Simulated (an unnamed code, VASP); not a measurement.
## Se: VASP beside the unnamed code

```
CELL_PARAMETERS angstrom
5.50827 0.00000 0.00000
0.00000 5.50827 0.00000
0.00000 0.00000 5.50827
ATOMIC_POSITIONS crystal
Se 0.50000 0.50000 0.50000
Se 0.00000 0.00000 0.00000
Se 0.25000 0.00000 0.50000
Se 0.50000 0.25000 0.00000
Se 0.50000 0.75000 0.00000
Se 0.75000 0.00000 0.50000
Se 0.00000 0.50000 0.75000
Se 0.00000 0.50000 0.25000
```

Alike in both runs: functional PBE; k mesh 4 × 4 × 4; occupations gaussian, width 0.1 eV; no spin polarisation.

The unnamed code relaxed the structure, and its values are those at the end. VASP's run is a single point on that final structure, the one shown.

|  | VASP | unnamed code |
| --- | --- | --- |
| version | VASP 6.6.1 | unnamed code |
| potentials or method | VASP PAW PBE potentials, release 64 (Se) | scalar-relativistic, plane waves, PAW |
| plane-wave cutoff (eV) | 520 | 420 |
| valence electrons in the cell | 48 | 128 |

|  | VASP | unnamed code | unnamed code less VASP |
| --- | --- | --- | --- |
| gap on the k mesh at the Fermi level (eV) | none | none | - |
| pressure (GPa) | 0.0 | 0.0 | -0.01 |

A gap of «none» marks a metal or a gap that the smearing closes. The functional is the same, so the differences come from potentials, cutoffs and numerics. VASP's potentials hold 48 valence electrons a cell and the unnamed code's 128, so a difference there can come from the potentials and not from the codes.
